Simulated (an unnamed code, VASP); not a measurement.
## One calculation of H, two programs

```xyz
4
Lattice="1.9393 -3.2307 0.0000 1.9393 3.2307 0.0000 0.0000 0.0000 5.2161" Properties=species:S:1:pos:R:3 pbc="T T T"
H     1.9393   -1.0971    0.9285
H     1.9393    1.0971    3.5366
H     1.9393    1.0971    4.2876
H     1.9393   -1.0971    1.6795
```

Alike in both runs: task single point; functional r2SCAN; k mesh 8 × 8 × 6; occupations gaussian, width 0.02 eV; no spin polarisation.

```csv
,VASP,unnamed code
version,VASP 6.6.1,unnamed code
potentials or method,"VASP PAW PBE potentials, release 64 (H)","scalar-relativistic, plane waves, PAW"
plane-wave cutoff (eV),520,500
valence electrons in the cell,4,4
```

VASP gave:

| Item | Value |
| --- | --- |
| gap on the k mesh at the Fermi level (eV) | 10.04 |
| least direct gap on the mesh (eV) | 10.04 |
| pressure (GPa) | -0.5 |
| traceless stress, the component that is largest in VASP (GPa) | -0.76 |
| rms of the force components (eV/Å) | 0.186 |

Task: Estimate the unnamed code's values.

Result: gap on the k mesh at the Fermi level (eV): 10.03; least direct gap on the mesh (eV): 10.03; pressure (GPa): -0.4; traceless stress, the component that is largest in VASP (GPa): -0.76; rms of the force components (eV/Å): 0.190.

VASP's potentials were made for PBE, not for r2SCAN. Atom by atom the forces differ by 0.004 eV/Å (rms over components).

How long it took:

- unnamed code: 104 s of wall time on 1 thread of an Intel Xeon at 2.5 GHz (Skylake/Cascade Lake), started by `dft run input.yaml --threads 1 --pin off --max-ram 2560MiB --backend cpu --events-out ev --progress --plain --runs-dir out`.

Each run was timed once on a host shared with other jobs, which can slow it. A time includes anything else that the run computed. The unnamed code was a development build. These times show the scale of the cost.
